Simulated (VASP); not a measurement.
Input of a VASP 6.6.1 run:

File INCAR:

```
PREC = Accurate
ENCUT = 400
EDIFF = 1E-6
ISMEAR = 0
SIGMA = 0.04
LREAL = False
LASPH = True
NELM = 120
ALGO = Normal
ISIF = 2
LWAVE = False
LCHARG = True
LDIPOL = True
IDIPOL = 3
DIPOL = 0.5 0.5 0.379
GGA = PS
IVDW = 12
LELF = True
LVHAR = True
LVACPOTAV = True
NBANDS = 18
GGA_COMPAT = False
NELMDL = -8
```

The input KPOINTS:

```
Automatic mesh
0
Gamma
  12 12 1
```

Contents of POSCAR:

```
TaS2
1.0
    3.2277828054      0.0000000000      0.0000000000
   -1.6138914027      2.7953419074      0.0000000000
    0.0000000000      0.0000000000     24.5200000000
S Ta
2 1
Direct
    0.6666666667      0.3333333333      0.3141438493
    0.6666666667      0.3333333333      0.4427660008
    0.3333333333      0.6666666667      0.3786425373
```

Potentials or basis: VASP PAW PBE potentials, release 64 (S, Ta_pv).

Run with:

```console
$ cat potpaw_PBE.64/S/POTCAR potpaw_PBE.64/Ta_pv/POTCAR > POTCAR
$ mpirun -np 1 vasp_std > vasp.out
```

Question: Predict the dispersion energy per atom.

Answer: -0.246 eV.

Question: Estimate the largest force.

Answer: 0.120 eV/Å.

Forces on the atoms (eV/Å):
```
S    0.000  0.000  0.025
S    0.000  0.000  0.094
Ta   0.000  0.000 -0.120
```

Caveat: the PAW data sets were made with another functional, which shifts forces and pressure a little.

Time and hardware: the PBEsol+D3(BJ) single point behind this (3 atoms in its input) needed 3.3 min of wall time on one MPI rank of Intel Xeon 8259CL. The host was shared with other jobs, which can slow a run.
